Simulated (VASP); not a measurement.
# SbP (P4/nmm) in VASP: single point with PBE

Aim: the single point of SbP with PBE.

Program: VASP 6.6.1. These are calculated values, not measurements. Logs are shortened: lines on timing, memory, paths and dates and some standing lists are left out, and cuts for length are marked.

### Step 1. The cell of the first run

The structure is tetragonal, space group P4/nmm (No. 129). Conventional cell: a = 3.297 Å, b = 3.297 Å, c = 8.726 Å, α = 90.00°, β = 90.00°, γ = 90.00°. Within 3.4 Å of Sb (site symmetry 4mm) lie 1 P at 2.58 Å and 4 Sb at 3.30 Å. P (site symmetry 4mm) has 4 P at 2.38 Å and 1 Sb at 2.58 Å within 3.1 Å.

The cell was generated, and may not be a known phase.

### Step 2. Single point, PBE

INCAR reads:

```
SYSTEM = SbP
PREC = Accurate ; ENCUT = 500
EDIFF = 1E-6 ; ISMEAR = 0
SIGMA = 0.1 ; LREAL = .FALSE.
LASPH = .TRUE. ; NELM = 120
ALGO = Normal ; ISIF = 2
LWAVE = .FALSE. ; LCHARG = .FALSE.
GGA = PE ; NBANDS = 18
GGA_COMPAT = .FALSE.
```

KPOINTS reads:

```
Automatic mesh
0
G
  12 12 4
  0 0 0
```

POSCAR reads:

```
SbP
1.0
    3.2966650030      0.0000000000      0.0000000000
    0.0000000000      3.2966650030      0.0000000000
    0.0000000000      0.0000000000      8.7262514428
Sb P
2 2
Direct
    0.0000000000      0.5000000000      0.3218216984
    0.5000000000      0.0000000000      0.6781783016
    0.0000000000      0.5000000000      0.0261888893
    0.5000000000      0.0000000000      0.9738111107
```

Potentials or basis: VASP PAW PBE potentials, release 64 (Sb, P).

Started as:

```sh
$ cat potpaw_PBE.64/Sb/POTCAR potpaw_PBE.64/P/POTCAR > POTCAR
$ mpirun -np 1 vasp_std > vasp.out
```

OUTCAR:

```text
SYSTEM = SbP
   PREC = Accurate
   ENCUT = 500
   EDIFF = 1E-6
   ISMEAR = 0
   LREAL = .FALSE.
   LASPH = .TRUE.
   NELM = 120
   ISIF = 2
   GGA = PE

 ion  position               nearest neighbor table
   1  0.000  0.500  0.322-   3 2.58
   2  0.500  0.000  0.678-   4 2.58
   3  0.000  0.500  0.026-   4 2.38   4 2.38   4 2.38   4 2.38   1 2.58
   4  0.500  0.000  0.974-   3 2.38   3 2.38   3 2.38   3 2.38   2 2.58

  LATTYP: Found a simple tetragonal cell.
 ALAT       =     3.2966650030
 C/A-ratio  =     2.6469936845

  Lattice vectors:

 A1 = (   3.2966650030,   0.0000000000,   0.0000000000)
 A2 = (   0.0000000000,   3.2966650030,   0.0000000000)
 A3 = (   0.0000000000,   0.0000000000,   8.7262514428)

Analysis of symmetry for initial positions (statically):
=====================================================================
 Subroutine PRICEL returns:
 Original cell was already a primitive cell.

 Routine SETGRP: Setting up the symmetry group for a
 simple tetragonal supercell.

 Subroutine GETGRP returns: Found 16 space group operations
 (whereof  8 operations were pure point group operations)
 out of a pool of 16 trial point group operations.

The static configuration has the point symmetry D_2d.
 The point group associated with its full space group is D_4h.

Analysis of symmetry for dynamics (positions and initial velocities):
=====================================================================
 Subroutine PRICEL returns:
 Original cell was already a primitive cell.

 Routine SETGRP: Setting up the symmetry group for a
 simple tetragonal supercell.

 Subroutine GETGRP returns: Found 16 space group operations
 (whereof  8 operations were pure point group operations)
 out of a pool of 16 trial point group operations.

The dynamic configuration has the point symmetry D_2d.
 The point group associated with its full space group is D_4h.

 Subroutine INISYM returns: Found 16 space group operations
 (whereof  8 operations are pure point group operations),
 and found     1 'primitive' translations

----------------------------------------------------------------------------------------

                                     Primitive cell

  volume of cell :      94.8369

  direct lattice vectors                    reciprocal lattice vectors
     3.296665003  0.000000000  0.000000000     0.303336857  0.000000000  0.000000000
     0.000000000  3.296665003  0.000000000     0.000000000  0.303336857  0.000000000
     0.000000000  0.000000000  8.726251443     0.000000000  0.000000000  0.114596744

  length of vectors
     3.296665003  3.296665003  8.726251443     0.303336857  0.303336857  0.114596744

  position of ions in fractional coordinates (direct lattice)
     0.000000000  0.500000000  0.321821698
     0.500000000  0.000000000  0.678178302
     0.000000000  0.500000000  0.026188889
     0.500000000  0.000000000  0.973811111

  ion indices of the primitive-cell ions
   primitive index   ion index
                 1           1
                 2           2
                 3           3
                 4           4

----------------------------------------------------------------------------------------

 KPOINTS: Automatic mesh

Automatic generation of k-mesh.
 Grid dimensions read from file:
 generate k-points for:   12   12    4

 Generating k-lattice:

  Cartesian coordinates                     Fractional coordinates (reciprocal lattice)
     0.025278071  0.000000000  0.000000000     0.083333333  0.000000000  0.000000000
     0.000000000  0.025278071  0.000000000     0.000000000  0.083333333  0.000000000
     0.000000000  0.000000000  0.028649186     0.000000000  0.000000000  0.250000000

  Length of vectors
     0.025278071  0.025278071  0.028649186

  Shift w.r.t. Gamma in fractional coordinates (k-lattice)
     0.000000000  0.000000000  0.000000000

 Subroutine IBZKPT returns following result:
 ===========================================

 Found     84 irreducible k-points:

 Following reciprocal coordinates:
            Coordinates               Weight
  0.000000  0.000000  0.000000      1.000000
  0.083333  0.000000  0.000000      4.000000
  0.166667  0.000000  0.000000      4.000000
  0.250000  0.000000  0.000000      4.000000
  0.333333  0.000000  0.000000      4.000000
  0.416667  0.000000  0.000000      4.000000
[... 16 lines left out ...]
  0.333333  0.333333  0.000000      4.000000
  0.416667  0.333333  0.000000      8.000000
 [... further k-points ...]
   k-points           NKPTS =     84   k-points in BZ     NKDIM =     84   number of bands    NBANDS=     18
   number of dos      NEDOS =    301   number of ions     NIONS =      4
   total plane-waves  NPLWV =  36864
   dimension x,y,z NGX =    24 NGY =   24 NGZ =   64
   dimension x,y,z NGXF=    48 NGYF=   48 NGZF=  128
   ions per type =               2   2
   NGX,Y,Z   is equivalent  to a cutoff of  12.10, 12.10, 12.19 a.u.
   NGXF,Y,Z  is equivalent  to a cutoff of  24.21, 24.21, 24.39 a.u.
 SYSTEM =  SbP
   PREC   = accura    normal or accurate (medium, high low for compatibility)
   ISTART =      0    job   : 0-new  1-cont  2-samecut
   ICHARG =      2    charge: 1-file 2-atom 10-const
   ISPIN  =      1    spin polarized calculation?
   LNONCOLLINEAR =      F non collinear calculations
   LSORBIT =      F    spin-orbit coupling
   LASPH  =      T    aspherical Exc in radial PAW
   ENCUT  =  500.0 eV  36.75 Ry    6.06 a.u.   6.01  6.01 15.91*2*pi/ulx,y,z
   NELM   =    120;   NELMIN=  2; NELMDL= -5     # of ELM steps
   EDIFF  = 0.1E-05   stopping-criterion for ELM
   LREAL  =      F    real-space projection
   EDIFFG = 0.1E-04   stopping-criterion for IOM
   NSW    =      0    number of steps for IOM
   IBRION =     -1    ionic relax: 0-MD 1-quasi-New 2-CG
   NFREE  =      0    steps in history (QN), initial steepest desc. (CG)
   ISIF   =      2    stress and relaxation
   ISYM   =      2    0-nonsym 1-usesym 2-fastsym
   POTIM  = 0.5000    time-step for ionic-motion
   TEBEG  =    0.0;   TEEND  =   0.0 temperature during run
   PSTRESS=    0.0 pullay stress
   NELECT =      20.0000    total number of electrons
   NUPDOWN=      -1.0000    fix difference up-down
   EMIN   =  10.00;   EMAX   =-10.00  energy-range for DOS
   EFERMI =   0.00;   METHOD = LEGACY
   ISMEAR =     0;   SIGMA  =   0.10  broadening in eV -4-tet -1-fermi 0-gaus
   EFERMI_NEDOS =   21; number of points for ismear=-14 and -15
   IALGO  =     38    algorithm
   IMIX   =      4    mixing-type and parameters
     AMIX     =   0.40;   BMIX     =  1.00
     AMIX_MAG =   1.60;   BMIX_MAG =  1.00
  volume/ion in A,a.u.               =      23.71       160.00
  Fermi-wavevector in a.u.,A,eV,Ry     =   0.974449  1.841441 12.919419  0.949551
  Thomas-Fermi vector in A             =   2.104909
   LORBIT       =      0    0 simple, 1 ext, 2 COOP (PROOUT), +10 PAW based schemes
   GGA     = PE    functional components
   LHFCALC =     F    Hartree Fock is set to
   AEXX    =    0.0000 exact exchange contribution
   IVDW    =     0    specifies the selected vdW correction
   LEPSILON=     F    determine dielectric tensor
   LRPA    =     F    only Hartree local field effects (RPA)
 non-spin polarized calculation
 Gauss-broadening in eV      SIGMA  =   0.10
  energy-cutoff  :      500.00
  volume of cell :       94.84
 maximum number of plane-waves:      2440
   NGX = 13   NGY = 13   NGZ = 31

 number of electron      20.0000000 magnetization

 Free energy of the ion-electron system (eV)
  ---------------------------------------------------
  ext. energy  EPLUGINS =         0.00000000
  ---------------------------------------------------
  free energy    TOTEN  =       -18.53028680 eV

  energy without entropy =      -18.52125506  energy(sigma->0) =      -18.52577093

 E-fermi :   7.3598     XC(G=0):  -9.8756

 val. band max:        7.3564674157   @ k =   0.4167   0.2500   0.2500
 cond. band min:       7.3926596418   @ k =   0.0833   0.0833   0.5000
 fundamental gap:      0.0361922261
 Fermi energy:         7.3597923047

 k-point     1 :       0.0000    0.0000    0.0000
  band No.  band energies     occupation
      1      -8.2266      2.00000
      2      -3.7971      2.00000
      3      -3.6260      2.00000
      4       1.3370      2.00000
      5       3.3970      2.00000
      6       3.4190      2.00000
[... 10 lines left out ...]
     17      13.7062      0.00000
     18      14.1562      0.00000

 k-point     2 :       0.0833    0.0000    0.0000
  band No.  band energies     occupation
      1      -8.1390      2.00000
      2      -3.7291      2.00000
      3      -3.5408      2.00000
      4       1.1909      2.00000
      5       2.6331      2.00000
      6       3.4463      2.00000
[... 10 lines left out ...]
     17      13.3434      0.00000
     18      14.3257      0.00000

 k-point     3 :       0.1667    0.0000    0.0000
  band No.  band energies     occupation
      1      -7.8766      2.00000
      2      -3.5418      2.00000
      3      -3.2896      2.00000
      4       0.3434      2.00000
      5       2.2465      2.00000
      6       3.5574      2.00000
[... 10 lines left out ...]
     17      12.8915      0.00000
     18      14.5112      0.00000

 k-point     4 :       0.2500    0.0000    0.0000
  band No.  band energies     occupation
      1      -7.4419      2.00000
      2      -3.3221      2.00000
      3      -2.8879      2.00000
      4      -0.8508      2.00000
      5       2.4249      2.00000
      6       3.5700      2.00000
[... 10 lines left out ...]
     17      13.1143      0.00000
     18      14.0472      0.00000

 k-point     5 :       0.3333    0.0000    0.0000
  band No.  band energies     occupation
      1      -6.8395      2.00000
      2      -3.4260      2.00000
      3      -2.3767      2.00000
      4      -1.6223      2.00000
      5       2.6431      2.00000
      6       3.1773      2.00000
[... 10 lines left out ...]
     17      14.0051      0.00000
     18      14.0388      0.00000

 k-point     6 :       0.4167    0.0000    0.0000
  band No.  band energies     occupation
      1      -6.0788      2.00000
      2      -4.2078      2.00000
      3      -1.8616      2.00000
      4      -1.6279      2.00000
      5       2.4436      2.00000
      6       2.5255      2.00000
[... 10 lines left out ...]
     17      14.2790      0.00000
     18      14.3133      0.00000

 k-point     7 :       0.5000    0.0000    0.0000
  band No.  band energies     occupation
      1      -5.1805      2.00000
      2      -5.1805      2.00000
      3      -1.5657      2.00000
      4      -1.5657      2.00000
      5       2.2015      2.00000
      6       2.2015      2.00000
[... 10 lines left out ...]
     17      14.5072      0.00000
     18      14.5072      0.00000

 k-point     8 :       0.0833    0.0833    0.0000
  band No.  band energies     occupation
      1      -8.0514      2.00000
      2      -3.6613      2.00000
      3      -3.4558      2.00000
      4       1.0645      2.00000
      5       2.6223      2.00000
      6       2.9099      2.00000
[... 10 lines left out ...]
     17      13.3904      0.00000
     18      15.1940      0.00000
[... 229 lines left out ...]
     17      14.2819      0.00000
     18      14.4962      0.00000

 k-point    20 :       0.3333    0.2500    0.0000
  band No.  band energies     occupation
      1      -6.0799      2.00000
      2      -2.9535      2.00000
      3      -1.6481      2.00000
      4      -0.9157      2.00000
      5       0.9476      2.00000
      6       3.3392      2.00000
[... 10 lines left out ...]
     17      13.8419      0.00000
     18      13.9733      0.00000

 k-point    21 :       0.4167    0.2500    0.0000
  band No.  band energies     occupation
      1      -5.3406      2.00000
      2      -3.5930      2.00000
      3      -1.1442      2.00000
      4      -0.9267      2.00000
      5       1.4851      2.00000
      6       2.6729      2.00000
[... 10 lines left out ...]
     17      13.5026      0.00000
     18      13.7525      0.00000

 k-point    22 :       0.5000    0.2500    0.0000
  band No.  band energies     occupation
      1      -4.4824      2.00000
      2      -4.4824      2.00000
      3      -0.8670      2.00000
      4      -0.8670      2.00000
      5       2.0811      2.00000
      6       2.0811      2.00000
[... 10 lines left out ...]
     17      13.7190      0.00000
     18      13.7190      0.00000

 k-point    23 :       0.3333    0.3333    0.0000
  band No.  band energies     occupation
      1      -5.5036      2.00000
      2      -2.8643      2.00000
      3      -1.1485      2.00000
      4      -0.5117      2.00000
      5       0.1415      2.00000
      6       2.7683      2.00000
[... 10 lines left out ...]
     17      12.8891      0.00000
     18      13.8849      0.00000

 k-point    24 :       0.4167    0.3333    0.0000
  band No.  band energies     occupation
      1      -4.7904      2.00000
      2      -3.2393      2.00000
      3      -0.6599      2.00000
      4      -0.4634      2.00000
      5       0.4055      2.00000
      6       1.8586      2.00000
[... 10 lines left out ...]
     17      12.3139      0.00000
     18      13.3475      0.00000

 [... further k-points ...]

------------------------ aborting loop because EDIFF is reached ----------------------------------------

  FORCE on cell =-STRESS in cart. coord.  units (eV):
  Direction    XX          YY          ZZ          XY          YZ          ZX
  --------------------------------------------------------------------------------------
  -------------------------------------------------------------------------------------
  Total       -0.0752056     -0.0752056      0.0722626      0.0000000      0.0000000      0.0000000
  in kB       -1.2705248     -1.2705248      1.2208071      0.0000000      0.0000000      0.0000000
  external PRESSURE =      -0.4400808 kB  Pullay stress =       0.0000000 kB

 VOLUME and BASIS-vectors are now :
 -----------------------------------------------------------------------------
  energy-cutoff  :      500.00
  volume of cell :       94.84
      direct lattice vectors                 reciprocal lattice vectors
     3.296665003  0.000000000  0.000000000     0.303336857  0.000000000  0.000000000
     0.000000000  3.296665003  0.000000000     0.000000000  0.303336857  0.000000000
     0.000000000  0.000000000  8.726251443     0.000000000  0.000000000  0.114596744

 POSITION                                       TOTAL-FORCE (eV/Angst)
 -----------------------------------------------------------------------------------
      0.00000      1.64833      2.80830         0.000000      0.000000      0.023911
      1.64833      0.00000      5.91795         0.000000      0.000000     -0.023911
      0.00000      1.64833      0.22853         0.000000      0.000000     -0.029665
      1.64833      0.00000      8.49772         0.000000     -0.000000      0.029665
 -----------------------------------------------------------------------------------
    total drift:                               -0.000000     -0.000000     -0.000000

  FREE ENERGIE OF THE ION-ELECTRON SYSTEM (eV)
  ---------------------------------------------------
  free  energy   TOTEN  =       -18.5302867961 eV

  energy  without entropy=      -18.5212550622  energy(sigma->0) =      -18.52577093
```

It took 60 s on 1 thread of Intel Xeon 8481C, shared host; peak memory 0.26 GiB.

What came out:

* Free energy: -18.5303 eV
* Pressure: 0.0 GPa
* Largest force: 0.030 eV/Å
* Band gap on the k mesh: zero (bands 10 and 11 overlap by 4.76 eV)

Forces in eV/Å, atoms in the order of the input:
```
Sb   0.000  0.000  0.024
Sb   0.000  0.000 -0.024
P    0.000  0.000 -0.030
P    0.000  0.000  0.030
```

Levels at points of the mesh, in eV from the Fermi level:
| k point | band 6 | band 7 | band 8 | band 9 | band 10 | band 11 | band 12 | band 13 | band 14 | band 15 |
| --- | --- | --- | --- | --- | --- | --- | --- | --- | --- | --- |
| (0.00, 0.00, 0.00) | -3.94 | -3.94 | -2.87 | 2.08 | 2.41 | 2.73 | 2.73 | 2.79 | 2.79 | 3.12 |
| (0.50, 0.00, 0.00) | -5.16 | -2.50 | -2.50 | -1.00 | -1.00 | 0.89 | 0.89 | 2.05 | 2.05 | 4.47 |
| (0.50, 0.50, 0.00) | -6.90 | -2.81 | -2.81 | -2.45 | -2.45 | -2.35 | -2.35 | 3.14 | 3.14 | 3.22 |
| (0.00, 0.00, 0.50) | -3.94 | -3.00 | -1.58 | -0.12 | 2.09 | 2.21 | 2.21 | 3.50 | 3.59 | 3.59 |
| (0.50, 0.00, 0.50) | -4.25 | -3.93 | -3.93 | -1.00 | -1.00 | 2.01 | 2.01 | 2.60 | 2.60 | 4.46 |
| (0.50, 0.50, 0.50) | -6.91 | -3.21 | -3.21 | -2.24 | -2.24 | -1.85 | -1.85 | 2.04 | 2.04 | 2.30 |

Caveat: spin-orbit coupling is left out, which moves the levels of the heavy elements; this functional lacks dispersion, which binds layers or chains, so the pressure and a relaxed spacing across them are unreliable.

The gap in the log of VASP goes by the Fermi energy; the results here count the filled bands.